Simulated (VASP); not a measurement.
# YB6 (Pm-3m) in VASP: relaxation of cell and atoms with LDA

Aim: the relaxation of cell and atoms of YB6 with LDA.

Everything below comes from runs of VASP 6.6.1. Logs are shortened: lines on timing, memory, paths and dates and some standing lists are left out, and cuts for length are marked.

### 1 The cell of the first run

The structure is cubic, space group Pm-3m (No. 221). The conventional cell has a = 4.113 Å, b = 4.113 Å, c = 4.113 Å, α = 90.00°, β = 90.00°, γ = 90.00°. Within 4.2 Å of Y (site symmetry m-3m) lie 24 B at 3.03 Å and 6 Y at 4.11 Å. B (site symmetry 4mm) has 5 B at 1.70 Å within 2.3 Å.

### 2 Relaxation of cell and atoms, LDA

Input file INCAR:

```
PREC = Accurate
ENCUT = 500
EDIFF = 1E-7
ISMEAR = 0
SIGMA = 0.1
LREAL = F
LASPH = T
NELM = 120
ALGO = Normal
ISIF = 3
LWAVE = F
LCHARG = F
IBRION = 2
NSW = 100
EDIFFG = -0.05
GGA_COMPAT = F
NELMIN = 4
```

Input file KPOINTS:

```
Automatic mesh
0
Gamma
  6 6 6
```

Input file POSCAR:

```
YB6
1.0
    4.1130000000      0.0000000000      0.0000000000
    0.0000000000      4.1130000000      0.0000000000
    0.0000000000      0.0000000000      4.1130000000
Y B
1 6
Direct
    0.0000000000      0.0000000000      0.0000000000
    0.2070000000      0.5000000000      0.5000000000
    0.5000000000      0.2070000000      0.5000000000
    0.7930000000      0.5000000000      0.5000000000
    0.5000000000      0.7930000000      0.5000000000
    0.5000000000      0.5000000000      0.2070000000
    0.5000000000      0.5000000000      0.7930000000
```

Potentials or basis: VASP PAW LDA potentials, release 64 (Y_sv, B).

Launch:

```
> cat potpaw_LDA.64/Y_sv/POTCAR potpaw_LDA.64/B/POTCAR > POTCAR
> mpirun -np 1 vasp_std > vasp.out
```

OUTCAR:

```text
PREC = Accurate
   ENCUT = 500
   EDIFF = 1E-7
   ISMEAR = 0
   LREAL = F
   LASPH = T
   NELM = 120
   ISIF = 3
   IBRION = 2
   NSW = 100
   EDIFFG = -0.05
   NELMIN = 4

 ion  position               nearest neighbor table
   1  0.000  0.000  0.000-   2 3.03   3 3.03   4 3.03   5 3.03   6 3.03   7 3.03   2 3.03   3 3.03
                             4 3.03   5 3.03   2 3.03   4 3.03   6 3.03   7 3.03   2 3.03   4 3.03
   2  0.207  0.500  0.500-   4 1.70   3 1.70   5 1.70   6 1.70   7 1.70   1 3.03   1 3.03   1 3.03
                             1 3.03
   3  0.500  0.207  0.500-   5 1.70   4 1.70   2 1.70   6 1.70   7 1.70   1 3.03   1 3.03   1 3.03
                             1 3.03
   4  0.793  0.500  0.500-   2 1.70   3 1.70   5 1.70   6 1.70   7 1.70   1 3.03   1 3.03   1 3.03
                             1 3.03
   5  0.500  0.793  0.500-   3 1.70   2 1.70   4 1.70   6 1.70   7 1.70   1 3.03   1 3.03   1 3.03
                             1 3.03
   6  0.500  0.500  0.207-   7 1.70   3 1.70   4 1.70   5 1.70   2 1.70   1 3.03   1 3.03   1 3.03
                             1 3.03
   7  0.500  0.500  0.793-   6 1.70   3 1.70   4 1.70   5 1.70   2 1.70   1 3.03   1 3.03   1 3.03
                             1 3.03

  LATTYP: Found a simple cubic cell.
 ALAT       =     4.1130000000

  Lattice vectors:

 A1 = (   4.1130000000,   0.0000000000,   0.0000000000)
 A2 = (   0.0000000000,   4.1130000000,   0.0000000000)
 A3 = (   0.0000000000,   0.0000000000,   4.1130000000)

Analysis of symmetry for initial positions (statically):
=====================================================================
 Subroutine PRICEL returns:
 Original cell was already a primitive cell.

 Routine SETGRP: Setting up the symmetry group for a
 simple cubic supercell.

 Subroutine GETGRP returns: Found 48 space group operations
 (whereof 48 operations were pure point group operations)
 out of a pool of 48 trial point group operations.

The static configuration has the point symmetry O_h .

Analysis of symmetry for dynamics (positions and initial velocities):
=====================================================================
 Subroutine PRICEL returns:
 Original cell was already a primitive cell.

 Routine SETGRP: Setting up the symmetry group for a
 simple cubic supercell.

 Subroutine GETGRP returns: Found 48 space group operations
 (whereof 48 operations were pure point group operations)
 out of a pool of 48 trial point group operations.

The dynamic configuration has the point symmetry O_h .

 Subroutine INISYM returns: Found 48 space group operations
 (whereof 48 operations are pure point group operations),
 and found     1 'primitive' translations

----------------------------------------------------------------------------------------

                                     Primitive cell

  volume of cell :      69.5787

  direct lattice vectors                    reciprocal lattice vectors
     4.113000000  0.000000000  0.000000000     0.243131534  0.000000000  0.000000000
     0.000000000  4.113000000  0.000000000     0.000000000  0.243131534  0.000000000
     0.000000000  0.000000000  4.113000000     0.000000000  0.000000000  0.243131534

  length of vectors
     4.113000000  4.113000000  4.113000000     0.243131534  0.243131534  0.243131534

  position of ions in fractional coordinates (direct lattice)
     0.000000000  0.000000000  0.000000000
     0.207000000  0.500000000  0.500000000
     0.500000000  0.207000000  0.500000000
     0.793000000  0.500000000  0.500000000
     0.500000000  0.793000000  0.500000000
     0.500000000  0.500000000  0.207000000
     0.500000000  0.500000000  0.793000000

  ion indices of the primitive-cell ions
   primitive index   ion index
                 1           1
                 2           2
                 3           3
                 4           4
                 5           5
                 6           6
                 7           7

----------------------------------------------------------------------------------------

 KPOINTS: Automatic mesh

Automatic generation of k-mesh.
 Grid dimensions read from file:
 generate k-points for:    6    6    6

 Generating k-lattice:

  Cartesian coordinates                     Fractional coordinates (reciprocal lattice)
     0.040521922  0.000000000  0.000000000     0.166666667  0.000000000  0.000000000
     0.000000000  0.040521922  0.000000000     0.000000000  0.166666667  0.000000000
     0.000000000  0.000000000  0.040521922     0.000000000  0.000000000  0.166666667

  Length of vectors
     0.040521922  0.040521922  0.040521922

  Shift w.r.t. Gamma in fractional coordinates (k-lattice)
     0.000000000  0.000000000  0.000000000

 Subroutine IBZKPT returns following result:
 ===========================================

 Found     20 irreducible k-points:

 Following reciprocal coordinates:
            Coordinates               Weight
  0.000000  0.000000  0.000000      1.000000
  0.166667  0.000000  0.000000      6.000000
  0.333333  0.000000  0.000000      6.000000
  0.500000  0.000000  0.000000      3.000000
  0.166667  0.166667  0.000000     12.000000
  0.333333  0.166667  0.000000     24.000000
[... 12 lines left out ...]
  0.500000  0.500000  0.333333      6.000000
  0.500000  0.500000  0.500000      1.000000
   k-points           NKPTS =     20   k-points in BZ     NKDIM =     20   number of bands    NBANDS=     18
   number of dos      NEDOS =    301   number of ions     NIONS =      7
   total plane-waves  NPLWV =  27000
   dimension x,y,z NGX =    30 NGY =   30 NGZ =   30
   dimension x,y,z NGXF=    60 NGYF=   60 NGZF=   60
   ions per type =               1   6
   NGX,Y,Z   is equivalent  to a cutoff of  12.13, 12.13, 12.13 a.u.
   NGXF,Y,Z  is equivalent  to a cutoff of  24.25, 24.25, 24.25 a.u.
 SYSTEM =  unknown system
   PREC   = accura    normal or accurate (medium, high low for compatibility)
   ISTART =      0    job   : 0-new  1-cont  2-samecut
   ICHARG =      2    charge: 1-file 2-atom 10-const
   ISPIN  =      1    spin polarized calculation?
   LNONCOLLINEAR =      F non collinear calculations
   LSORBIT =      F    spin-orbit coupling
   LASPH  =      T    aspherical Exc in radial PAW
   ENCUT  =  500.0 eV  36.75 Ry    6.06 a.u.   7.50  7.50  7.50*2*pi/ulx,y,z
   NELM   =    120;   NELMIN=  4; NELMDL= -5     # of ELM steps
   EDIFF  = 0.1E-06   stopping-criterion for ELM
   LREAL  =      F    real-space projection
   EDIFFG = -.5E-01   stopping-criterion for IOM
   NSW    =    100    number of steps for IOM
   IBRION =      2    ionic relax: 0-MD 1-quasi-New 2-CG
   NFREE  =      1    steps in history (QN), initial steepest desc. (CG)
   ISIF   =      3    stress and relaxation
   ISYM   =      2    0-nonsym 1-usesym 2-fastsym
   POTIM  = 0.5000    time-step for ionic-motion
   TEBEG  =    0.0;   TEEND  =   0.0 temperature during run
   PSTRESS=    0.0 pullay stress
   NELECT =      29.0000    total number of electrons
   NUPDOWN=      -1.0000    fix difference up-down
   EMIN   =  10.00;   EMAX   =-10.00  energy-range for DOS
   EFERMI =   0.00;   METHOD = LEGACY
   ISMEAR =     0;   SIGMA  =   0.10  broadening in eV -4-tet -1-fermi 0-gaus
   EFERMI_NEDOS =   21; number of points for ismear=-14 and -15
   IALGO  =     38    algorithm
   IMIX   =      4    mixing-type and parameters
     AMIX     =   0.40;   BMIX     =  1.00
     AMIX_MAG =   1.60;   BMIX_MAG =  1.00
  volume/ion in A,a.u.               =       9.94        67.08
  Fermi-wavevector in a.u.,A,eV,Ry     =   1.222875  2.310899 20.346474  1.495424
  Thomas-Fermi vector in A             =   2.358006
   LORBIT       =      0    0 simple, 1 ext, 2 COOP (PROOUT), +10 PAW based schemes
   GGA     = CA    functional components
   LHFCALC =     F    Hartree Fock is set to
   AEXX    =    0.0000 exact exchange contribution
   IVDW    =     0    specifies the selected vdW correction
   LEPSILON=     F    determine dielectric tensor
   LRPA    =     F    only Hartree local field effects (RPA)
 conjugate gradient relaxation of ions
 non-spin polarized calculation
 Gauss-broadening in eV      SIGMA  =   0.10
  energy-cutoff  :      500.00
  volume of cell :       69.58
 maximum number of plane-waves:      1791
 NGX is ok and might be reduce to    30

--------------------------------------- Ionic step        1  -------------------------------------------

 number of electron      28.9999998 magnetization

 Free energy of the ion-electron system (eV)
  ---------------------------------------------------
  ext. energy  EPLUGINS =         0.00000000
  ---------------------------------------------------
  free energy    TOTEN  =       -54.33954496 eV

  energy without entropy =      -54.33386157  energy(sigma->0) =      -54.33670326

------------------------ aborting loop because EDIFF is reached ----------------------------------------

  FORCE on cell =-STRESS in cart. coord.  units (eV):
  Direction    XX          YY          ZZ          XY          YZ          ZX
  --------------------------------------------------------------------------------------
  -------------------------------------------------------------------------------------
  Total       -2.7114913     -2.7114913     -2.7114913      0.0000000      0.0000000     -0.0000000
  in kB      -62.4370922    -62.4370922    -62.4370922      0.0000000      0.0000000     -0.0000000
  external PRESSURE =     -62.4370922 kB  Pullay stress =       0.0000000 kB

 VOLUME and BASIS-vectors are now :
 -----------------------------------------------------------------------------
  energy-cutoff  :      500.00
  volume of cell :       69.58
      direct lattice vectors                 reciprocal lattice vectors
     4.113000000  0.000000000  0.000000000     0.243131534  0.000000000  0.000000000
     0.000000000  4.113000000  0.000000000     0.000000000  0.243131534  0.000000000
     0.000000000  0.000000000  4.113000000     0.000000000  0.000000000  0.243131534
[... 206 lines left out ...]
 POSITION                                       TOTAL-FORCE (eV/Angst)
 -----------------------------------------------------------------------------------
      0.00000      0.00000      0.00000         0.000000      0.000000     -0.000000
      0.80597      2.02164      2.02164        -0.096557      0.000000     -0.000000
      2.02164      0.80597      2.02164         0.000000     -0.096557     -0.000000
      3.23731      2.02164      2.02164         0.096557      0.000000     -0.000000
      2.02164      3.23731      2.02164         0.000000      0.096557     -0.000000
      2.02164      2.02164      0.80597         0.000000      0.000000     -0.096557
      2.02164      2.02164      3.23731         0.000000      0.000000      0.096557
 -----------------------------------------------------------------------------------
    total drift:                               -0.000000      0.000000      0.000000

  FREE ENERGIE OF THE ION-ELECTRON SYSTEM (eV)
  ---------------------------------------------------
  free  energy   TOTEN  =       -54.6176898245 eV

  energy  without entropy=      -54.6129361971  energy(sigma->0) =      -54.61531301

--------------------------------------- Ionic step        7  -------------------------------------------

 number of electron      28.9999999 magnetization

 Free energy of the ion-electron system (eV)
  ---------------------------------------------------
  ext. energy  EPLUGINS =         0.00000000
  ---------------------------------------------------
  free energy    TOTEN  =       -54.61806760 eV

  energy without entropy =      -54.61321137  energy(sigma->0) =      -54.61563948

 E-fermi :   6.8483     XC(G=0): -11.5090

 val. band max:        6.8133175253   @ k =   0.1667   0.1667   0.0000
 cond. band min:       6.9578106223   @ k =   0.1667   0.1667   0.0000
 fundamental gap:      0.1444930969
 Fermi energy:         6.8483267992

 k-point     1 :       0.0000    0.0000    0.0000
  band No.  band energies     occupation
      1     -36.9998      2.00000
      2     -17.0683      2.00000
      3     -17.0683      2.00000
      4     -17.0683      2.00000
      5      -9.3664      2.00000
      6      -1.9518      2.00000
[... 10 lines left out ...]
     17       7.9292      0.00000
     18       7.9292      0.00000
[... 419 lines left out ...]
 POSITION                                       TOTAL-FORCE (eV/Angst)
 -----------------------------------------------------------------------------------
      0.00000      0.00000      0.00000         0.000000     -0.000000      0.000000
      0.80453      2.02126      2.02126        -0.000201      0.000000     -0.000000
      2.02126      0.80453      2.02126         0.000000     -0.000201     -0.000000
      3.23799      2.02126      2.02126         0.000201     -0.000000      0.000000
      2.02126      3.23799      2.02126        -0.000000      0.000201      0.000000
      2.02126      2.02126      0.80453         0.000000      0.000000     -0.000201
      2.02126      2.02126      3.23799        -0.000000     -0.000000      0.000201
 -----------------------------------------------------------------------------------
    total drift:                               -0.000000      0.000000     -0.000000

  FREE ENERGIE OF THE ION-ELECTRON SYSTEM (eV)
  ---------------------------------------------------
  free  energy   TOTEN  =       -54.6180675956 eV

  energy  without entropy=      -54.6132113719  energy(sigma->0) =      -54.61563948

 reached required accuracy - stopping structural energy minimisation
```

It took 2.6 min on 1 thread of Intel Xeon 8481C, shared host; peak memory 0.18 GiB.

Results:

| Item | Value |
| --- | --- |
| Free energy | -54.6181 eV |
| Relaxed volume | 9.44 Å³/atom |
| Relaxed cell | a = 4.043 Å, b = 4.043 Å, c = 4.043 Å, α = 90.00°, β = 90.00°, γ = 90.00° |
| Space group after relaxing (to 0.1 Å) | Pm-3m (No. 221) |
| Energy gained by relaxing | 39.8 meV/atom |
| Ionic steps | 7 |
| Pressure after relaxing | 0.0 GPa |
| Band gap on the k mesh | zero (an odd number of electrons rules out a gap without spin polarisation) |

Step by step:
| step | energy change (eV) | largest force (eV/Å) | pressure (GPa) | volume (Å³) |
| --- | --- | --- | --- | --- |
| 1 | 0.0000 | 1.9841 | -6.24 | 69.58 |
| 2 | 0.6374 | 5.1323 | 1.62 | 65.75 |
| 3 | -0.2403 | 0.2225 | -5.60 | 68.14 |
| 4 | -0.2670 | 0.0498 | 3.33 | 64.93 |
| 5 | -0.2784 | 0.0505 | 0.01 | 66.04 |
| 6 | -0.2781 | 0.0966 | -0.03 | 66.10 |
| 7 | -0.2785 | 0.0002 | 0.00 | 66.06 |

Final structure:
```
Y B
1.0
     4.04252    0.00000    0.00000
     0.00000    4.04252    0.00000
     0.00000    0.00000    4.04252
Y B
1 6
Direct
  0.00000 0.00000 0.00000
  0.19902 0.50000 0.50000
  0.50000 0.19902 0.50000
  0.80098 0.50000 0.50000
  0.50000 0.80098 0.50000
  0.50000 0.50000 0.19902
  0.50000 0.50000 0.80098
```

Caveat: an odd number of electrons without spin polarisation forces a metal; a magnetic or distorted state may lie lower. LDA usually gives volumes a few per cent too small.

The gap in the log of VASP goes by the Fermi energy; the results here count the filled bands.